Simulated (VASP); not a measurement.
**SnGeH: single point with PBE+D3(BJ)**

SnGeH, a slab with vacuum:

```
Ge Sn H
1.0
     4.33841    0.00000    0.00000
    -2.16920    3.75717    0.00000
     0.00000    0.00000   18.17709
Ge Sn H
1 1 1
Direct
  0.33333 0.66667 0.26281
  0.66667 0.33333 0.22006
  0.22222 0.88889 0.44986
```

```
Program                : VASP 6.6.1
Task                   : single point
Functional             : PBE
Dispersion             : D3(BJ)
Potentials or basis    : VASP PAW PBE potentials, release 64 (Ge_d, Sn_d, H)
Cutoff                 : 410 eV
k mesh                 : 6 × 6 × 1
Occupations            : gaussian, width 0.05 eV
Spin                   : collinear spin
Starting moments       : [0.0, 0.0, 1.0] μB
Dipole correction      : yes
Further INCAR settings : ALGO = Normal; EDIFF = 1e-06; NBANDS = 26; NELMDL = -8
```

```json
{
 "Largest force": "0.045 eV/Å",
 "Band gap on the k mesh": "0.15 eV",
 "Net moment": "1.00 μB per cell",
 "Site moments": "Ge -0.00; Sn +0.01; H +0.38 μB",
 "Valence electrons inside the program's atomic spheres": "Ge 12.29; Sn 12.28; H 0.38",
 "Dispersion energy per atom": "-0.115 eV"
}
```

Forces in eV/Å, atoms in the order of the input:
```
Ge   0.001 -0.003  0.045
Sn  -0.003  0.006 -0.006
H    0.002 -0.003 -0.040
```

Levels at points of the mesh, in eV from the valence-band top:
Spin up:
```
           k point  band 12  band 13  band 14  band 15  band 16  band 17  band 18  band 19
(0.00, 0.00, 0.00)    -3.54    -2.99    -0.21    -0.21     0.47     2.35     3.70     3.71
(0.50, 0.00, 0.00)    -6.56    -2.98    -1.60    -0.99     0.73     1.71     4.61     5.36
(0.00, 0.50, 0.00)    -6.56    -2.98    -1.60    -1.00     0.74     1.71     4.60     5.44
(0.50, 0.50, 0.00)    -6.56    -2.99    -1.60    -0.96     0.68     1.69     4.95     5.16
```
Spin down:
```tsv
k point	band 12	band 13	band 14	band 15	band 16	band 17
(0.00, 0.00, 0.00)	-3.28	-0.21	-0.21	0.39	1.83	3.12
(0.50, 0.00, 0.00)	-6.55	-1.60	-1.01	0.67	1.67	3.87
(0.00, 0.50, 0.00)	-6.55	-1.60	-1.01	0.65	1.68	3.86
(0.50, 0.50, 0.00)	-6.55	-1.60	-1.03	0.70	1.69	3.61
```

It took 3.5 min on 1 thread of Oxide Virtual Turin-like Processor, on a shared host, peak memory 0.48 GiB.

Caveat: spin-orbit coupling is left out, which moves the levels of the heavy elements.
